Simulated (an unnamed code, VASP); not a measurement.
# Two plane-wave programs on Mn

```xyz
3
Lattice="4.0493 0.0000 0.0000 -2.0247 3.5068 0.0000 0.0000 0.0000 2.4822" Properties=species:S:1:pos:R:3 pbc="T T T"
Mn    0.0000    0.0000    0.0000
Mn    0.0000    2.3379    1.2411
Mn    2.0247    1.1689    1.2411
```

Alike in both runs: task relaxation of cell and atoms; functional LDA; k mesh 9 × 9 × 13; occupations fermi-dirac, width 0.1 eV; no spin polarisation.

|  | VASP | unnamed code |
| --- | --- | --- |
| version | VASP 6.6.1 | unnamed code |
| potentials or method | VASP PAW LDA potentials, release 64 (Mn_pv), cutoff 600 eV | plane waves (420 eV) with PAW, scalar-relativistic |
| valence electrons in the cell | 39 | 45 |

The unnamed code gave:

| Item | Value |
| --- | --- |
| relaxed volume (Å³/atom) | 10.11 |
| relaxed cell length with the largest relative difference (Å) | 3.818 |

**Question.** Which values does VASP return?

**Answer.** Relaxed volume (Å³/atom): 10.13; relaxed cell length with the largest relative difference (Å): 3.821.

LDA's correlation is that of Perdew and Zunger in VASP and of Perdew and Wang (1992) in the unnamed code. VASP's potentials hold 39 valence electrons a cell and the unnamed code's 45, so a difference there can come from the potentials and not from the codes.

Noted on VASP's run: too few bands were computed for a metal, which touches its energy and stress.

Run times:

|  | VASP | unnamed code |
| --- | --- | --- |
| wall time | not given | 16 s |
| run on | 1 core | 2 threads |
| processor | Intel Xeon 6975P-C (Granite Rapids) | Intel Xeon Platinum 8259CL (Skylake/Cascade Lake) |
| launch command | `mpirun -np 1 vasp_std > vasp.out` | `dft run input.yaml --threads 2 --pin off --max-ram 5120MiB --backend cpu --events-out ev --progress --plain --runs-dir out` |

Each time is that of a single run on a host shared with other jobs, which can slow it. The unnamed code's time covers its whole relaxation, of 8 steps. The unnamed code was a development build.
